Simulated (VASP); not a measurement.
# CoSi2 in VASP: relaxation of the atoms with PBE+D3(BJ)

Aim: the relaxation of the atoms of CoSi2 with PBE+D3(BJ).

Program: VASP 6.6.1. These are calculated values, not measurements. Logs are shortened: lines on timing, memory, paths and dates and some standing lists are left out, and cuts for length are marked.

## 1. The cell of the first run

The cell holds a slab with vacuum, 6 atoms: a = 3.751 Å, b = 3.751 Å, c = 18.594 Å, α = 90.00°, β = 90.00°, γ = 120.00°.

## 2. Relaxation of the atoms, PBE+D3(BJ)

Input file INCAR:

```
  PREC = Accurate
  ENCUT = 520
  EDIFF = 1E-6
  ISMEAR = 0
  SIGMA = 0.1
  LREAL = F
  LASPH = T
  NELM = 80
  ALGO = Normal
  ISIF = 2
  LWAVE = F
  LCHARG = F
  LDIPOL = T
  IDIPOL = 3
  DIPOL = 0.5 0.5 0.500
  GGA = PE
  IVDW = 12
  IBRION = 2
  NSW = 70
  EDIFFG = -0.03
```

Input file KPOINTS:

```
regular mesh
0
Gamma
  9 9 1
```

Input file POSCAR:

```
CoSi2
1.0
    3.7509472848      0.0000000000      0.0000000000
   -1.8754736424      3.2484156369      0.0000000000
    0.0000000000      0.0000000000     18.5939534499
Si Co
4 2
Selective dynamics
Direct
    0.0000000000      0.0000000000      0.3764664690  F F F
    0.3333333333      0.6666666667      0.4588221563  F F F
    0.6666666667      0.3333333333      0.5411778437  T T T
    0.0000000000      0.0000000000      0.6235335310  T T T
    0.6666666667      0.3333333333      0.4176443127  F F F
    0.3333333333      0.6666666667      0.5823556873  T T T
```

Potentials or basis: VASP PAW PBE potentials, release 64 (Si, Co).

Launch:

```
cat potpaw_PBE.64/Si/POTCAR potpaw_PBE.64/Co/POTCAR > POTCAR
mpirun -np 1 vasp_std > vasp.out
```

OUTCAR:

```text
PREC = Accurate
   ENCUT = 520
   EDIFF = 1E-6
   ISMEAR = 0
   LREAL = F
   LASPH = T
   NELM = 80
   ISIF = 2
   GGA = PE
   IVDW = 12
   IBRION = 2
   NSW = 70
   EDIFFG = -0.03
 IVDW          = 12

 ion  position               nearest neighbor table
   1  0.000  0.000  0.376-   5 2.30   5 2.30   5 2.30   2 2.65   2 2.65   2 2.65
   2  0.333  0.667  0.459-   5 2.30   5 2.30   6 2.30   5 2.30   1 2.65   1 2.65   1 2.65   3 2.65
                             3 2.65   3 2.65
   3  0.667  0.333  0.541-   6 2.30   6 2.30   5 2.30   6 2.30   4 2.65   4 2.65   4 2.65   2 2.65
                             2 2.65   2 2.65
   4  0.000  0.000  0.624-   6 2.30   6 2.30   6 2.30   3 2.65   3 2.65   3 2.65
   5  0.667  0.333  0.418-   2 2.30   2 2.30   3 2.30   2 2.30   1 2.30   1 2.30   1 2.30
   6  0.333  0.667  0.582-   3 2.30   3 2.30   2 2.30   3 2.30   4 2.30   4 2.30   4 2.30

  LATTYP: Found a hexagonal cell.
 ALAT       =     3.7509472848
 C/A-ratio  =     4.9571353682

  Lattice vectors:

 A1 = (   3.7509472848,   0.0000000000,   0.0000000000)
 A2 = (  -1.8754736424,   3.2484156369,   0.0000000000)
 A3 = (   0.0000000000,   0.0000000000,  18.5939534499)

Analysis of symmetry for initial positions (statically):
=====================================================================
 Subroutine PRICEL returns:
 Original cell was already a primitive cell.

 Routine SETGRP: Setting up the symmetry group for a
 hexagonal supercell.

 Subroutine GETGRP returns: Found 12 space group operations
 (whereof 12 operations were pure point group operations)
 out of a pool of 24 trial point group operations.

The static configuration has the point symmetry D_3d.

Analysis of symmetry for dynamics (positions and initial velocities):
=====================================================================
 Subroutine PRICEL returns:
 Original cell was already a primitive cell.

 Routine SETGRP: Setting up the symmetry group for a
 hexagonal supercell.

 Subroutine GETGRP returns: Found 12 space group operations
 (whereof 12 operations were pure point group operations)
 out of a pool of 24 trial point group operations.

The dynamic configuration has the point symmetry D_3d.

Analysis of constrained symmetry for selective dynamics:
=====================================================================
 Subroutine PRICEL returns:
 Original cell was already a primitive cell.

 Routine SETGRP: Setting up the symmetry group for a
 hexagonal supercell.

 Subroutine GETGRP returns: Found  6 space group operations
 (whereof  6 operations were pure point group operations)
 out of a pool of 24 trial point group operations.

[... 120 lines left out ...]
   GGA     = PE    functional components
   LHFCALC =     F    Hartree Fock is set to
   AEXX    =    0.0000 exact exchange contribution
   IVDW    =    12    specifies the selected vdW correction
   LEPSILON=     F    determine dielectric tensor
   LRPA    =     F    only Hartree local field effects (RPA)
 conjugate gradient relaxation of ions
 non-spin polarized calculation
 Gauss-broadening in eV      SIGMA  =   0.10
  energy-cutoff  :      520.00
  volume of cell :      226.56
 maximum number of plane-waves:      6133
 NGX is ok and might be reduce to    28
   NGX = 13   NGY = 13   NGZ = 69

 dipolmoment           0.000000      0.000000     -0.000000 electrons x Angstroem

--------------------------------------- Ionic step        1  -------------------------------------------

 number of electron      33.9999993 magnetization

 Free energy of the ion-electron system (eV)
  ---------------------------------------------------
  ext. energy  EPLUGINS =         0.00000000
  ---------------------------------------------------
  free energy    TOTEN  =       -36.39213285 eV

  energy without entropy =      -36.37040224  energy(sigma->0) =      -36.38126754

------------------------ aborting loop because EDIFF is reached ----------------------------------------

 Edisp (eV)   -1.78431

 E8    (eV) :    -0.7894
[... 81 lines left out ...]
 number of electron      33.9999998 magnetization

------------------------ aborting loop because EDIFF is reached ----------------------------------------

 vacuum level on the upper side and lower side of the slab       (xc-potential included)        -0.163        -0.284

 Edisp (eV)   -1.78559

 E8    (eV) :    -0.7899

  FORCE on cell =-STRESS in cart. coord.  units (eV):
  Direction    XX          YY          ZZ          XY          YZ          ZX
  --------------------------------------------------------------------------------------
  -------------------------------------------------------------------------------------
  Total      -2.02803    -2.02803    -0.83077     0.00000    -0.00000     0.00000
  in kB     -14.34172   -14.34172    -5.87499     0.00000    -0.00000     0.00000
  external pressure =      -11.52 kB  Pullay stress =        0.00 kB
[... 159 lines left out ...]
--------------------------------------- Ionic step        7  -------------------------------------------

 number of electron      33.9999998 magnetization

 dipolmoment           0.000000      0.000000      0.008419 electrons x Angstroem

 Free energy of the ion-electron system (eV)
  ---------------------------------------------------
  ext. energy  EPLUGINS =         0.00000000
  ---------------------------------------------------
  free energy    TOTEN  =       -36.40718473 eV

  energy without entropy =      -36.38636051  energy(sigma->0) =      -36.39677262

 E-fermi :   0.0951     XC(G=0):  -4.9338

 val. band max:        0.0868488538   @ k =   0.2222   0.0000   0.0000
 cond. band min:       0.1306563254   @ k =   0.3333   0.2222   0.0000
 fundamental gap:      0.0438074716
 Fermi energy:         0.0951212535

 k-point     1 :       0.0000    0.0000    0.0000
  band No.  band energies     occupation
      1     -12.4578      2.00000
      2     -10.4161      2.00000
      3      -7.0477      2.00000
      4      -3.7226      2.00000
      5      -3.7226      2.00000
      6      -3.4736      2.00000
[... 277 lines left out ...]
     20       1.1595      0.00000
     21       3.9502      0.00000

------------------------ aborting loop because EDIFF is reached ----------------------------------------

 vacuum level on the upper side and lower side of the slab       (xc-potential included)         0.049        -0.074

 Edisp (eV)   -1.79286

 E8    (eV) :    -0.7934

  FORCE on cell =-STRESS in cart. coord.  units (eV):
  Direction    XX          YY          ZZ          XY          YZ          ZX
  --------------------------------------------------------------------------------------
  -------------------------------------------------------------------------------------
  Total      -1.66072    -1.66072    -0.20263     0.00000    -0.00000     0.00000
  in kB     -11.74418   -11.74418    -1.43294     0.00000    -0.00000     0.00000
  external pressure =       -8.31 kB  Pullay stress =        0.00 kB
[... 21 lines left out ...]
  FREE ENERGIE OF THE ION-ELECTRON SYSTEM (eV)
  ---------------------------------------------------
  free  energy   TOTEN  =       -38.2000471166 eV

  energy  without entropy=      -38.1792228955  energy(sigma->0) =      -38.18963501

 reached required accuracy - stopping structural energy minimisation

 vacuum level on the upper side and lower side of the slab         5.138         5.013
```

CONTCAR:

```text
CoSi2
   1.00000000000000
     3.7509472848000001    0.0000000000000000    0.0000000000000000
    -1.8754736424000000    3.2484156368999999    0.0000000000000000
     0.0000000000000000    0.0000000000000000   18.5939534498999990
  Si              Co
     4     2
Selective dynamics
Direct
     0.0000000000000000    0.0000000000000000    0.3764664690000004   F   F   F
     0.3333333332999970    0.6666666667000030    0.4588221563000019   F   F   F
     0.6666666667000030    0.3333333332999970    0.5396702247285715   T   T   T
     0.0000000000000000    0.0000000000000000    0.6198052178585415   T   T   T
     0.6666666667000030    0.3333333332999970    0.4176443126999985   F   F   F
     0.3333333332999970    0.6666666667000030    0.5833409499974459   T   T   T

  0.00000000E+00  0.00000000E+00  0.00000000E+00
  0.00000000E+00  0.00000000E+00  0.00000000E+00
  0.00000000E+00  0.00000000E+00  0.00000000E+00
  0.00000000E+00  0.00000000E+00  0.00000000E+00
  0.00000000E+00  0.00000000E+00  0.00000000E+00
  0.00000000E+00  0.00000000E+00  0.00000000E+00
```

Run time: 9.3 min. Hardware: 1 thread of AMD EPYC 7R43 (Zen 3), shared host; peak memory 0.31 GiB.

Results:

| Quantity | Value |
| --- | --- |
| Free energy | -38.2000 eV |
| Energy gained by relaxing | 3.9 meV/atom |
| Ionic steps | 7 |
| Band gap on the k mesh | zero (bands 17 and 18 overlap by 2.54 eV) |
| Dispersion energy per atom | -0.299 eV |

Step by step:
```tsv
step	energy change (eV)	largest force on free atoms (eV/Å)	pressure (GPa)
1	0.0000	0.5724	-1.14
2	-0.0183	0.2075	-1.15
3	-0.0204	0.1026	-1.15
4	-0.0214	0.0875	-1.10
5	-0.0230	0.0475	-0.97
6	-0.0231	0.0462	-0.70
7	-0.0236	0.0067	-0.83
```

Final structure:
```
Si Co
1.0
     3.75095    0.00000    0.00000
    -1.87547    3.24842    0.00000
     0.00000    0.00000   18.59395
Si Co
4 2
Cartesian
  0.0000 0.0000 7.0000
  0.0000 2.1656 8.5313
  1.8755 1.0828 10.0346
  0.0000 0.0000 11.5246
  1.8755 1.0828 7.7657
  0.0000 2.1656 10.8466
```

Levels at points of the mesh, in eV from the Fermi level:
| k point | band 15 | band 16 | band 17 | band 18 | band 19 | band 20 |
| --- | --- | --- | --- | --- | --- | --- |
| (0.00, 0.00, 0.00) | 0.99 | 0.99 | 2.15 | 2.58 | 2.92 | 2.92 |

Caveat: the run has no spin polarisation.

The gap in the log of VASP goes by the Fermi energy; the results here count the filled bands.